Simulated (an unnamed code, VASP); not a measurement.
One calculation of SnO2, two programs

```
CELL_PARAMETERS angstrom
4.82719 0.00000 0.00000
0.00000 4.82719 0.00000
0.00000 0.00000 3.23815
ATOMIC_POSITIONS crystal
Sn 0.50000 0.50000 0.50000
Sn 0.00000 0.00000 0.00000
O 0.19342 0.80658 0.50000
O 0.80658 0.19342 0.50000
O 0.30658 0.30658 0.00000
O 0.69342 0.69342 0.00000
```

Alike in both runs: task single point; functional PBE; k mesh 6 × 6 × 8; occupations gaussian, width 0.02 eV; no spin polarisation.

|  | VASP | unnamed code |
| --- | --- | --- |
| version | VASP 6.6.1 | unnamed code |
| potentials or method | VASP PAW PBE potentials, release 64 (Sn_d, O) | scalar-relativistic, plane waves, PAW |
| plane-wave cutoff (eV) | 520 | 420 |
| valence electrons in the cell | 52 | 52 |

|  | VASP | unnamed code | unnamed code less VASP |
| --- | --- | --- | --- |
| gap on the k mesh at the Fermi level (eV) | 0.67 | 0.68 | +0.012 |
| least direct gap on the mesh (eV) | 0.67 | 0.68 | +0.012 |
| pressure (GPa) | 0.6 | 0.0 | -0.61 |
| traceless stress, the component that is largest in VASP (GPa) | 0.19 | -0.01 | -0.198 |
| rms of the force components (eV/Å) | 0.008 | 0.000 | -0.0078 |

Atom by atom the forces differ by 0.008 eV/Å (rms over components). The functional is the same, so the differences come from potentials, cutoffs and numerics.

Run times:

|  | VASP | unnamed code |
| --- | --- | --- |
| wall time | not given | 2.8 s |
| run on | 1 core | 8 threads |
| processor | Intel Xeon Platinum 8488C (Sapphire Rapids) | Arm Neoverse V1 |
| launch command | `mpirun -np 1 vasp_std > vasp.out` | `dft run input.yaml --threads 8 --pin off --max-ram 16384MiB --backend cpu --events-out ev --progress --plain --runs-dir out` |

Each run was timed once on a shared host, so it is rough. A time includes anything else that the run computed. The unnamed code was a development build.
